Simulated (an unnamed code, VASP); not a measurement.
Ti: VASP beside the unnamed code

File POSCAR:

```
Ti
1.0
    4.7964227915      0.0000000000      0.0000000000
   -2.3982113958      4.1538239847      0.0000000000
    0.0000000000      0.0000000000      2.6833347900
Ti
3
Direct
    0.0000000000      0.0000000000      0.0000000000
    0.3333333333      0.6666666667      0.5000000000
    0.6666666667      0.3333333333      0.5000000000
```

File INCAR.step1:

```
SYSTEM = Ti
PREC = Accurate
ENCUT = 520
ISMEAR = 0
SIGMA = 0.15
LREAL = .False.
LASPH = .True.
NELM = 100
NBANDS = 25
GGA = PE
ALGO = Normal
EDIFF = 1E-4
LWAVE = .True.
LCHARG = .False.
```

Contents of INCAR.step2:

```
SYSTEM = Ti
PREC = Accurate
ENCUT = 520
EDIFF = 1E-7
ISMEAR = 0
SIGMA = 0.15
LREAL = .False.
LASPH = .True.
NELM = 100
ALGO = Normal
ISIF = 2
LWAVE = .False.
LCHARG = .True.
METAGGA = R2SCAN
LMIXTAU = .True.
LELF = .True.
LVHAR = .True.
NBANDS = 25
ISTART = 1
```

Contents of KPOINTS:

```
regular mesh
0
Gamma
  12 12 16
  0 0 0
```

Input for the unnamed code:

```yaml
crystal:
  lattice:
    - [4.7964227915, 0.0, 0.0]
    - [-2.3982113958, 4.1538239847, 0.0]
    - [0.0, 0.0, 2.68333479]
  atoms:
    - { symbol: Ti, position: [0.0, 0.0, 0.0] }
    - { symbol: Ti, position: [0.3333333333, 0.6666666667, 0.5] }
    - { symbol: Ti, position: [0.6666666667, 0.3333333333, 0.5] }
basis:
  ecutwfc: 500
kpoints:
  mp_grid: { grid: [12, 12, 16] }
hamiltonian:
  xc: r2scan
scf:
  occupations: { method: gaussian, width: 0.15 }
output:
  forces: true
  stress: true
  eigenvalues: true
```

Change from the starting cell: strain +0.050 along x and y, -0.050 along z, atoms carried along.

Alike in both runs: task single point; functional r2SCAN; k mesh 12 × 12 × 16; occupations gaussian, width 0.15 eV; no spin polarisation.

|  | VASP | unnamed code |
| --- | --- | --- |
| version | VASP 6.6.1 | unnamed code |
| potentials or method | VASP PAW PBE potentials, release 64 (Ti_sv) | scalar-relativistic, plane waves, PAW |
| plane-wave cutoff (eV) | 520 | 500 |
| valence electrons in the cell | 36 | 36 |

|  | VASP | unnamed code | unnamed code less VASP |
| --- | --- | --- | --- |
| gap on the k mesh at the Fermi level (eV) | none | none | - |
| pressure (GPa) | -3.8 | -4.2 | -0.42 |
| traceless stress, the component that is largest in VASP (GPa) | 11.17 | 11.09 | -0.077 |

VASP's potentials were made for PBE, not for r2SCAN. A gap of «none» marks a metal or a gap that the smearing closes. With one functional, cell and mesh, what is left measures potentials, basis and numerics.

Time and hardware:

- unnamed code: 4.5 s of wall time on 2 threads of a virtual AMD Turin (Zen 5), started by `dft run input.yaml --threads 2 --pin off --max-ram 5120MiB --backend cpu --events-out ev --progress --plain --runs-dir out`.

Each time is that of a single run on a host shared with other jobs, which can slow it. A time includes anything else that the run computed. The unnamed code was a development build. These times show the scale of the cost.
